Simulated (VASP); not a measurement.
Here is a VASP 6.6.1 calculation.

File INCAR:

```
  PREC = Accurate
  ENCUT = 500
  EDIFF = 1E-6
  ISMEAR = 0
  SIGMA = 0.1
  LREAL = F
  LASPH = T
  NELM = 120
  ALGO = Normal
  ISIF = 2
  LWAVE = F
  LCHARG = F
  GGA = CA
  NBANDS = 16
  GGA_COMPAT = F
```

The input KPOINTS:

```
Automatic mesh
0
Gamma
  12 12 12
```

File POSCAR:

```
GaSb
1.0
    0.0000000000      3.0244648513      3.0244648513
    3.0244648513      0.0000000000      3.0244648513
    3.0244648513      3.0244648513      0.0000000000
Ga Sb
1 1
Direct
    0.0000000000      0.0000000000      0.0000000000
    0.2500000000      0.2500000000      0.2500000000
```

Potentials or basis: VASP PAW LDA potentials, release 64 (Ga_d, Sb).

Run with:

```console
$ cat potpaw_LDA.64/Ga_d/POTCAR potpaw_LDA.64/Sb/POTCAR > POTCAR
$ mpirun -np 1 vasp_std > vasp.out
```

(1) What does it give for the band gap on the k mesh?

(2) Estimate the pressure.

## Answers

(1) 0.12 eV.

(2) 0.2 GPa.

Caveat: semilocal functionals underestimate gaps, and a narrow one can read as zero; spin-orbit coupling is left out, which moves the levels of the heavy elements.

Cost: the LDA single point behind this (2 atoms in its input) needed 40 s (wall time) on one MPI rank of Intel Xeon 8481C. The host was shared, so the time is rough.
